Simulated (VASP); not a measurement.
Runs of VASP 6.6.1 on Sn. The structure is that of space group Pm-3m (No. 221), or close to it. The cells are those of the table. This isn't the form of Sn at room conditions, which is tetragonal (white tin).

```tsv
task	cell	gap on the mesh (eV)	pressure (GPa)
single point	a = 2.993 Å, 1 atom	none	0.6
single point	a = 3.013 Å, 1 atom	none	(a)
single point	a = 3.003 Å, 1 atom	none	0.1
relaxation of cell and atoms	relaxed from a = 3.060 Å, 1 atom	none	0.0
```

Alike in all rows: level LDA; potentials or basis VASP PAW LDA potentials, release 64 (Sn_d); no spin polarisation; k mesh 15 × 15 × 15; cutoff (eV) 500; smearing methfessel-paxton 0.05 eV.

Fill in the values left out.

(a) -0.5.

Caveats: spin-orbit coupling is left out, which moves the levels of the heavy elements.

A k mesh can miss the band edges, and the runs leave out spin-orbit coupling on Sn.

A gap of «none» marks levels without a gap at the run's occupations.

Wall-clock times: LDA single point (3 runs), 15 to 19 s each; LDA cell relaxation, 59 s. They ran on one MPI rank of Intel Xeon (Emerald Rapids) or Intel Xeon 8481C. This isn't a like-for-like benchmark. The hosts were shared with other jobs, which can slow a run.
